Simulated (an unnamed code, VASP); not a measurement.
**Ta3H: VASP beside the unnamed code**

Contents of INCAR:

```
PREC = Accurate ; ENCUT = 520
EDIFF = 1E-7 ; ISMEAR = 0
SIGMA = 0.1 ; LREAL = F
LASPH = T ; NELM = 80
ALGO = Normal ; ISIF = 2
LWAVE = F ; LCHARG = F
LDIPOL = T ; IDIPOL = 3
DIPOL = 0.5 0.5 0.323 ; NBANDS = 44
```

Contents of KPOINTS:

```
Automatic mesh
0
Gamma
  6 6 1
```

File POSCAR:

```
Ta3H
1.0
    4.6002247492      0.0000000000      0.0000000000
   -2.3001123746      3.9839114959      0.0000000000
    0.0000000000      0.0000000000     22.4017722044
Ta H
6 2
Direct
    0.6666666667      0.3333333333      0.1785573018
    0.3333333333      0.6666666667      0.2204743848
    0.0000000000      0.0000000000      0.2623914678
    0.6666666667      0.3333333333      0.3016814391
    0.3333333333      0.6666666667      0.3385386112
    0.0000000000      0.0000000000      0.3750494438
    0.0904104196      0.6666666667      0.4522754768
    0.5762562471      0.6666666667      0.4522754768
```

Input for the unnamed code:

```yaml
crystal:
  lattice:
    - [4.6002247492, 0.0, 0.0]
    - [-2.3001123746, 3.9839114959, 0.0]
    - [0.0, 0.0, 22.4017722044]
  atoms:
    - { symbol: Ta, position: [0.6666666667, 0.3333333333, 0.1785573018] }
    - { symbol: Ta, position: [0.3333333333, 0.6666666667, 0.2204743848] }
    - { symbol: Ta, position: [0.0, 0.0, 0.2623914678] }
    - { symbol: Ta, position: [0.6666666667, 0.3333333333, 0.3016814391] }
    - { symbol: Ta, position: [0.3333333333, 0.6666666667, 0.3385386112] }
    - { symbol: Ta, position: [0.0, 0.0, 0.3750494438] }
    - { symbol: H, position: [0.0904104196, 0.6666666667, 0.4522754768] }
    - { symbol: H, position: [0.5762562471, 0.6666666667, 0.4522754768] }
basis:
  ecutwfc: 420
kpoints:
  mp_grid: { grid: [6, 6, 1] }
hamiltonian:
  xc: lda
  pseudopotentials: { kind: paw, paw: { folder: soft_1 } }
scf:
  occupations: { method: gaussian, width: 0.1 }
output:
  forces: true
  eigenvalues: true
efield:
  axis: 3
  dipole_correction: true
  ramp_width: 0.04
```

Alike in both runs: task single point; functional LDA; k mesh 6 × 6 × 1; occupations gaussian, width 0.1 eV; no spin polarisation.

|  | VASP | unnamed code |
| --- | --- | --- |
| version | VASP 6.6.1 | unnamed code |
| potentials or method | VASP PAW LDA potentials, release 64 (Ta_pv, H) | scalar-relativistic, plane waves, PAW |
| plane-wave cutoff (eV) | 520 | 420 |
| valence electrons in the cell | 68 | 80 |

The unnamed code gave:

* gap on the k mesh at the Fermi level (eV): none
* rms of the force components (eV/Å): 1.109

Question: What did VASP give for the same quantities?

Answer: gap on the k mesh at the Fermi level (eV): none; rms of the force components (eV/Å): 1.119.

The unnamed code warns that its potentials were made for another functional, while VASP's fit it. LDA's correlation is that of Perdew and Zunger in VASP and of Perdew and Wang (1992) in the unnamed code. Atom by atom the forces differ by 0.024 eV/Å (rms over components). A gap of «none» marks a metal or a gap that the smearing closes. VASP's potentials hold 68 valence electrons a cell and the unnamed code's 80, so a difference there can come from the potentials and not from the codes.

Neither program's run includes spin-orbit coupling.

Time and hardware:

|  | VASP | unnamed code |
| --- | --- | --- |
| wall time | not given | 30 s |
| run on | 1 core | 1 thread |
| processor | Intel Xeon 6975P-C (Granite Rapids) | Arm Neoverse V2 |
| launch command | `mpirun -np 1 vasp_std > vasp.out` | `dft run input.yaml --threads 1 --pin off --max-ram 3072MiB --backend cpu --events-out ev --progress --plain --runs-dir out` |

Each run was timed once on a shared host, so it is rough. A time includes anything else that the run computed. The unnamed code was a development build.
